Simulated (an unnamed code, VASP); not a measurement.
## One calculation of C, two programs

INCAR

```
PREC = Accurate ; ENCUT = 910
EDIFF = 1E-6 ; ISMEAR = 0
SIGMA = 0.05 ; LREAL = F
LASPH = T ; NELM = 120
ALGO = Normal ; ISIF = 2
LWAVE = F ; LCHARG = F
NBANDS = 11 ; GGA_COMPAT = F
```

Contents of KPOINTS:

```
Automatic mesh
0
Gamma
  12 12 12
```

POSCAR

```
C
1.0
    0.0000000000      1.7514376065      1.8379586243
    1.7514376065      0.0000000000      1.8379586243
    1.7514376065      1.7514376065      0.0000000000
C
2
Direct
    0.5000000000      0.5000000000      0.5000000000
    0.7500000000      0.7500000000      0.7500000000
```

Input for the unnamed code:

```yaml
crystal:
  lattice:
    - [0.0, 1.7514376065, 1.8379586243]
    - [1.7514376065, 0.0, 1.8379586243]
    - [1.7514376065, 1.7514376065, 0.0]
  atoms:
    - { symbol: C, position: [0.5, 0.5, 0.5] }
    - { symbol: C, position: [0.75, 0.75, 0.75] }
basis:
  ecutwfc: 520.0
kpoints:
  mp_grid: { grid: [12, 12, 12] }
hamiltonian:
  xc: lda
  pseudopotentials: { kind: paw, paw: { folder: soft_1 } }
scf:
  occupations: { method: gaussian, width: 0.05 }
output:
  forces: true
  stress: true
  eigenvalues: true
  write_density: true
  write_potential: true
  elf: true
  volumetric_format: npy
```

Alike in both runs: task single point; functional LDA; k mesh 12 × 12 × 12; occupations gaussian, width 0.05 eV; no spin polarisation.

|  | VASP | unnamed code |
| --- | --- | --- |
| version | VASP 6.6.1 | unnamed code |
| potentials or method | VASP PAW LDA potentials, release 64 (C_h), cutoff 910 eV | scalar-relativistic, plane waves, PAW |
| valence electrons in the cell | 8 | 8 |

```csv
,VASP,unnamed code,unnamed code less VASP
gap on the k mesh at the Fermi level (eV),3.53,3.54,+0.006
least direct gap on the mesh (eV),5.13,5.13,-0.002
```

LDA's correlation is that of Perdew and Zunger in VASP and of Perdew and Wang (1992) in the unnamed code.

Noted on VASP's run: the cutoff is short for stress, so the pressure is rough.

Cost of the runs:

|  | unnamed code | VASP |
| --- | --- | --- |
| wall time | 1.6 s | not given |
| run on | 1 thread | 1 core |
| processor | Arm Neoverse V2 | AMD EPYC 7R13 (Zen 3) |
| launch command | `dft run input.yaml --threads 1 --pin off --max-ram 2048MiB --backend cpu --events-out ev --progress --plain --runs-dir out` | `mpirun -np 1 vasp_std > vasp.out` |

Each run was timed once on a shared host, so it is rough. A time includes anything else that the run computed. The unnamed code was a development build.
